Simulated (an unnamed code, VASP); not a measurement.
# Two plane-wave programs on Sn

```
CELL_PARAMETERS angstrom
2.63391 0.00000 0.00000
-1.31695 2.28103 0.00000
0.00000 0.00000 4.16912
ATOMIC_POSITIONS crystal
Sn 0.33333 0.66667 0.25000
Sn 0.66667 0.33333 0.75000
```

Alike in both runs: task relaxation of cell and atoms; functional PBEsol; k mesh 12 × 12 × 6; occupations gaussian, width 0.1 eV; no spin polarisation.

|  | VASP | unnamed code |
| --- | --- | --- |
| version | VASP 6.6.1 | unnamed code |
| potentials or method | VASP PAW PBE potentials, release 64 (Sn_d), cutoff 600 eV | scalar-relativistic, plane waves, PAW |
| valence electrons in the cell | 28 | 28 |

|  | VASP | unnamed code | unnamed code less VASP |
| --- | --- | --- | --- |
| gap on the k mesh at the Fermi level, each at its own relaxed structure (eV) | none | none | - |
| relaxed volume (Å³/atom) | 26.08 | 26.18 | +0.103 |
| relaxed cell length with the largest relative difference (Å) | 3.346 | 3.355 | +0.0089 |

VASP's potentials were made for PBE, not for PBEsol. A gap of «none» marks a metal or a gap that the smearing closes.

Noted on VASP's run: the volume moved by over 15 %.

Time and hardware:

|  | VASP | unnamed code |
| --- | --- | --- |
| wall time | not given | 29 s |
| run on | 1 core | 1 thread |
| processor | Intel Xeon 8259CL | Arm Neoverse V2 |
| launch command | `mpirun -np 1 vasp_std > vasp.out` | `dft run input.yaml --threads 1 --pin off --max-ram 2560MiB --backend cpu --events-out ev --progress --plain --runs-dir out` |

Each run was timed once on a host shared with other jobs, which can slow it. The unnamed code's time covers its whole relaxation, of 12 steps. The unnamed code was a development build. These times show the scale of the cost.
